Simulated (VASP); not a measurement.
# Al18In in VASP: relaxation of the atoms with PBE

Aim: the relaxation of the atoms of Al18In with PBE.

All numbers are computed with VASP 6.6.1; they aren't measurements. Logs are shortened: lines on timing, memory, paths and dates and some standing lists are left out, and cuts for length are marked.

## Step 1: The cell of the first run

The cell holds a slab with vacuum, 19 atoms: a = 5.728 Å, b = 8.591 Å, c = 15.677 Å, α = 90.00°, β = 90.00°, γ = 60.00°.

## Step 2: Relaxation of the atoms, PBE

The input, INCAR:

```
PREC = Accurate
ENCUT = 520
EDIFF = 1E-7
ISMEAR = -1
SIGMA = 0.05
LREAL = Auto
LASPH = T
NELM = 60
ALGO = Normal
ISIF = 2
LWAVE = F
LCHARG = F
GGA = PE
IBRION = 2
NSW = 45
EDIFFG = -0.08
```

The input, KPOINTS:

```
regular mesh
0
Gamma
  3 2 1
```

The input, POSCAR:

```
Al18In
1.0
    5.7275650000      0.0000000000      0.0000000000
    4.2956740000      7.4403250000      0.0000000000
    0.0000000000      0.0000000000     15.6765370000
Al In
18 1
Selective dynamics
Direct
    0.1666667000      0.1111111000      0.0637896000  F F F
    0.6666667000      0.1111111000      0.0637896000  F F F
    0.1666667000      0.4444444000      0.0637896000  F F F
    0.6666667000      0.4444444000      0.0637896000  F F F
    0.1666667000      0.7777778000      0.0637896000  F F F
    0.6666667000      0.7777778000      0.0637896000  F F F
   -0.1666667000      0.2222222000      0.2129468000  T T T
    0.3333333000      0.2222222000      0.2129468000  T T T
   -0.1666667000      0.5555556000      0.2129468000  T T T
    0.3333333000      0.5555556000      0.2129468000  T T T
   -0.1666667000      0.8888889000      0.2129468000  T T T
    0.3333333000      0.8888889000      0.2129468000  T T T
    0.0000000000      0.0000000000      0.3621040000  T T T
    0.5000000000      0.0000000000      0.3621040000  T T T
    0.0000000000      0.3333333000      0.3621040000  T T T
    0.5000000000      0.3333333000      0.3621040000  T T T
    0.0000000000      0.6666667000      0.3621040000  T T T
    0.5000000000      0.6666667000      0.3621040000  T T T
    0.0051416000      0.8346526000      0.5088201000  T T T
```

Potentials or basis: VASP PAW PBE potentials, release 64 (Al, In_d).

Launch:

```
cat potpaw_PBE.64/Al/POTCAR potpaw_PBE.64/In_d/POTCAR > POTCAR
mpirun -np 1 vasp_std > vasp.out
```

OUTCAR:

```text
PREC = Accurate
   ENCUT = 520
   EDIFF = 1E-7
   ISMEAR = -1
   LREAL = Auto
   LASPH = T
   NELM = 60
   ISIF = 2
   GGA = PE
   IBRION = 2
   NSW = 45
   EDIFFG = -0.08

 ion  position               nearest neighbor table
   1  0.167  0.111  0.064-   8 2.86  12 2.86   3 2.86   5 2.86   6 2.86   4 2.86   7 2.86   2 2.86
                             2 2.86
   2  0.667  0.111  0.064-   7 2.86  11 2.86   4 2.86   6 2.86   5 2.86   3 2.86   8 2.86   1 2.86
                             1 2.86
   3  0.167  0.444  0.064-   8 2.86   1 2.86   2 2.86   9 2.86  10 2.86   4 2.86   4 2.86   6 2.86
                             5 2.86
   4  0.667  0.444  0.064-   7 2.86   2 2.86   1 2.86  10 2.86   9 2.86   3 2.86   3 2.86   5 2.86
                             6 2.86
   5  0.167  0.778  0.064-  12 2.86  10 2.86   1 2.86   2 2.86  11 2.86   6 2.86   6 2.86   4 2.86
                             3 2.86
   6  0.667  0.778  0.064-  11 2.86   9 2.86   2 2.86   1 2.86  12 2.86   5 2.86   5 2.86   3 2.86
                             4 2.86
   7  0.833  0.222  0.213-   2 2.86   4 2.86  13 2.86  16 2.86  11 2.86  12 2.86  15 2.86   1 2.86
                             8 2.86   8 2.86  10 2.86   9 2.86
   8  0.333  0.222  0.213-   1 2.86   3 2.86  14 2.86  15 2.86  12 2.86  11 2.86  16 2.86   2 2.86
                             7 2.86   7 2.86   9 2.86  10 2.86
   9  0.833  0.556  0.213-   6 2.86  18 2.86  11 2.86  12 2.86  17 2.86   3 2.86   4 2.86  10 2.86
[... 4 lines left out ...]
                            13 2.86   5 2.86  12 2.86  12 2.86
  12  0.333  0.889  0.213-   5 2.86   1 2.86  18 2.86  13 2.86   8 2.86  10 2.86   9 2.86   7 2.86
                            14 2.86   6 2.86  11 2.86  11 2.86
  13  0.000  0.000  0.362-  19 2.70   7 2.86  12 2.86  17 2.86  15 2.86  18 2.86  16 2.86  11 2.86
                            14 2.86  14 2.86
  14  0.500  0.000  0.362-   8 2.86  11 2.86  16 2.86  18 2.86  17 2.86  15 2.86  12 2.86  13 2.86
                            13 2.86  19 3.40
  15  0.000  0.333  0.362-   8 2.86  13 2.86  14 2.86   7 2.86  16 2.86  16 2.86   9 2.86  18 2.86
                            17 2.86
  16  0.500  0.333  0.362-   7 2.86  14 2.86  13 2.86   8 2.86  15 2.86  15 2.86  10 2.86  17 2.86
                            18 2.86
  17  0.000  0.667  0.362-  19 2.72  11 2.86  10 2.86  13 2.86  14 2.86   9 2.86  18 2.86  18 2.86
                            16 2.86  15 2.86
  18  0.500  0.667  0.362-  12 2.86   9 2.86  14 2.86  13 2.86  10 2.86  17 2.86  17 2.86  15 2.86
                            16 2.86  19 3.36
  19  0.005  0.835  0.509-  13 2.70  17 2.72  18 3.36  14 3.40

  LATTYP: Found a simple monoclinic cell.
 ALAT       =     5.7275650000
 B/A-ratio  =     2.7370334514
 C/A-ratio  =     1.3228756151
 COS(beta)  =    -0.1889822093

  Lattice vectors:

 A1 = (   5.7275650000,   0.0000000000,   0.0000000000)
 A2 = (   0.0000000000,   0.0000000000, -15.6765370000)
 A3 = (  -1.4318910000,   7.4403250000,   0.0000000000)

Analysis of symmetry for initial positions (statically):
=====================================================================
 Subroutine PRICEL returns:
[... 182 lines left out ...]
   EMIN   =  10.00;   EMAX   =-10.00  energy-range for DOS
   EFERMI =   0.00;   METHOD = LEGACY
   ISMEAR =    -1;   SIGMA  =   0.05  broadening in eV -4-tet -1-fermi 0-gaus
   EFERMI_NEDOS =   21; number of points for ismear=-14 and -15
   IALGO  =     38    algorithm
   IMIX   =      4    mixing-type and parameters
     AMIX     =   0.40;   BMIX     =  1.00
     AMIX_MAG =   1.60;   BMIX_MAG =  1.00
  volume/ion in A,a.u.               =      35.16       237.28
  Fermi-wavevector in a.u.,A,eV,Ry     =   0.760611  1.437346  7.871359  0.578529
  Thomas-Fermi vector in A             =   1.859667
   LORBIT       =      0    0 simple, 1 ext, 2 COOP (PROOUT), +10 PAW based schemes
   GGA     = PE    functional components
   LHFCALC =     F    Hartree Fock is set to
   AEXX    =    0.0000 exact exchange contribution
   IVDW    =     0    specifies the selected vdW correction
   LEPSILON=     F    determine dielectric tensor
   LRPA    =     F    only Hartree local field effects (RPA)
 conjugate gradient relaxation of ions
 non-spin polarized calculation
  energy-cutoff  :      520.00
  volume of cell :      668.05
 maximum number of plane-waves:     17998
 NGX is ok and might be reduce to    42

--------------------------------------- Ionic step        1  -------------------------------------------

 number of electron      67.0000003 magnetization

 Free energy of the ion-electron system (eV)
  ---------------------------------------------------
  ext. energy  EPLUGINS =         0.00000000
  ---------------------------------------------------
  free energy    TOTEN  =       -66.02453399 eV

  energy without entropy =      -65.91356580  energy(sigma->0) =      -65.96904990

------------------------ aborting loop because EDIFF is reached ----------------------------------------

  FORCE on cell =-STRESS in cart. coord.  units (eV):
  Direction    XX          YY          ZZ          XY          YZ          ZX
  --------------------------------------------------------------------------------------
  -------------------------------------------------------------------------------------
  Total       -6.8298358     -5.1927019      3.7846813      0.6228736     -0.1287977     -0.0889207
  in kB      -16.3798070    -12.4535138      9.0766970      1.4938206     -0.3088921     -0.2132560
  external PRESSURE =      -6.5855413 kB  Pullay stress =       0.0000000 kB
[... 140 lines left out ...]
  FREE ENERGIE OF THE ION-ELECTRON SYSTEM (eV)
  ---------------------------------------------------
  free  energy   TOTEN  =       -66.1417849461 eV

  energy  without entropy=      -66.0268551614  energy(sigma->0) =      -66.08432005

[... ionic steps 4 to 7 ...]

--------------------------------------- Ionic step        8  -------------------------------------------

 number of electron      66.9999997 magnetization

------------------------ aborting loop because EDIFF is reached ----------------------------------------
[... 101 lines left out ...]
--------------------------------------- Ionic step       10  -------------------------------------------

 number of electron      66.9999998 magnetization

 Free energy of the ion-electron system (eV)
  ---------------------------------------------------
  ext. energy  EPLUGINS =         0.00000000
  ---------------------------------------------------
  free energy    TOTEN  =       -66.17911097 eV

  energy without entropy =      -66.08689866  energy(sigma->0) =      -66.13300482

 E-fermi :   1.6639     XC(G=0):  -6.1672

 val. band max:        1.6369970651   @ k =   0.0000   0.0000   0.0000
 cond. band min:       1.7572597943   @ k =   0.0000   0.0000   0.0000
 fundamental gap:      0.1202627292
 Fermi energy:         1.6638504367

 k-point     1 :       0.0000    0.0000    0.0000
  band No.  band energies     occupation
      1     -12.6356      2.00000
      2     -12.6312      2.00000
      3     -12.6217      2.00000
      4     -12.6048      2.00000
      5     -12.5983      2.00000
      6      -8.5763      2.00000
[... 219 lines left out ...]
  FREE ENERGIE OF THE ION-ELECTRON SYSTEM (eV)
  ---------------------------------------------------
  free  energy   TOTEN  =       -66.1791109684 eV

  energy  without entropy=      -66.0868986617  energy(sigma->0) =      -66.13300482

 reached required accuracy - stopping structural energy minimisation
```

OSZICAR:

```text
N       E                     dE             d eps       ncg     rms          rms(c)
DAV:   1     0.269472562791E+03    0.26947E+03   -0.22576E+04   344   0.118E+03
DAV:   2    -0.459635537917E+02   -0.31544E+03   -0.30377E+03   407   0.222E+02
DAV:   3    -0.687915907083E+02   -0.22828E+02   -0.22355E+02   448   0.719E+01
[... 109 lines left out ...]
DAV:   3    -0.661791115914E+02   -0.21632E-04   -0.45589E-04   520   0.100E-01    0.401E-02
DAV:   4    -0.661791115487E+02    0.42672E-07   -0.37180E-05   528   0.274E-02    0.333E-02
DAV:   5    -0.661791105778E+02    0.97093E-06   -0.96567E-06   488   0.122E-02    0.123E-02
DAV:   6    -0.661791109881E+02   -0.41033E-06   -0.47647E-06   456   0.855E-03    0.363E-03
DAV:   7    -0.661791109684E+02    0.19696E-07   -0.64301E-07   432   0.331E-03
  10 F= -.66179111E+02 E0= -.66133005E+02  d E =-.310529E-02
```

CONTCAR:

```text
Al18In
   1.00000000000000
     5.7275650000000002    0.0000000000000000    0.0000000000000000
     4.2956740000000000    7.4403249999999996    0.0000000000000000
     0.0000000000000000    0.0000000000000000   15.6765369999999997
  Al              In
    18     1
Selective dynamics
[... 12 lines left out ...]
     0.3380485550331346    0.8870808551388623    0.2152853525862120   T   T   T
     0.0064216209799318    0.0121646741449527    0.3593693906231527   T   T   T
     0.5110875479043351    0.9995000713928506    0.3698341045049584   T   T   T
     0.0016394468662300    0.3324400408303730    0.3655342137158468   T   T   T
     0.4982101532579478    0.3349032985396574    0.3675719591292808   T   T   T
     0.9956835138305087    0.6546607672996119    0.3596680989022440   T   T   T
[... 7 lines left out ...]
  0.00000000E+00  0.00000000E+00  0.00000000E+00
  0.00000000E+00  0.00000000E+00  0.00000000E+00
[... 11 lines left out ...]
  0.00000000E+00  0.00000000E+00  0.00000000E+00
  0.00000000E+00  0.00000000E+00  0.00000000E+00
```

Run time: 29 min. Hardware: 1 thread of Oxide Virtual Turin-like, shared host; peak memory 0.79 GiB.

Results:

```yaml
Free_energy: -66.1791 eV
Energy_gained_by_relaxing: 8.1 meV/atom
Ionic_steps: 10
Band_gap_on_the_k_mesh: zero (an odd number of electrons rules out a gap without spin polarisation)
```

The path:
```csv
step,energy change (eV),largest force on free atoms (eV/Å),pressure (GPa)
1,0.0000,0.8991,-0.66
2,-0.0819,0.4596,-0.74
3,-0.1173,0.2187,-0.81
4,-0.1173,0.2186,-0.81
5,-0.1248,0.1754,-0.83
6,-0.1344,0.1547,-0.89
7,-0.1411,0.1251,-0.91
8,-0.1512,0.0865,-0.96
9,-0.1515,0.0929,-0.97
10,-0.1546,0.0607,-1.00
```

Final structure:
```
Al In
1.0
     5.72757    0.00000    0.00000
     4.29567    7.44032    0.00000
     0.00000    0.00000   15.67654
Al In
18 1
Direct
  0.16667 0.11111 0.06379
  0.66667 0.11111 0.06379
  0.16667 0.44444 0.06379
  0.66667 0.44444 0.06379
  0.16667 0.77778 0.06379
  0.66667 0.77778 0.06379
  0.83359 0.22345 0.21354
  0.33782 0.22064 0.21590
  0.83408 0.55383 0.21438
  0.33314 0.55596 0.21318
  0.83355 0.88915 0.21373
  0.33805 0.88708 0.21529
  0.00642 0.01216 0.35937
  0.51109 0.99950 0.36983
  0.00164 0.33244 0.36553
  0.49821 0.33490 0.36757
  0.99568 0.65466 0.35967
  0.48784 0.66657 0.37101
  0.00021 0.83399 0.51239
```

Levels at points of the mesh, in eV from the Fermi level:
```csv
k point,band 29,band 30,band 31,band 32,band 33,band 34,band 35,band 36,band 37,band 38
"(0.00, 0.00, 0.00)",-0.75,-0.42,-0.35,-0.29,-0.14,-0.03,0.09,0.21,0.82,0.95
"(0.00, 0.50, 0.00)",-1.44,-1.29,-0.54,-0.37,-0.14,-0.12,-0.12,-0.08,0.80,1.08
```

Caveat: the k points lie up to 0.42 Å⁻¹ apart, too coarse for converged energies and pressures of a metal; there is no dipole correction, which matters where the two faces differ; spin-orbit coupling is left out, which moves the levels of the heavy elements.

The gap in the log of VASP goes by the Fermi energy; the results here count the filled bands.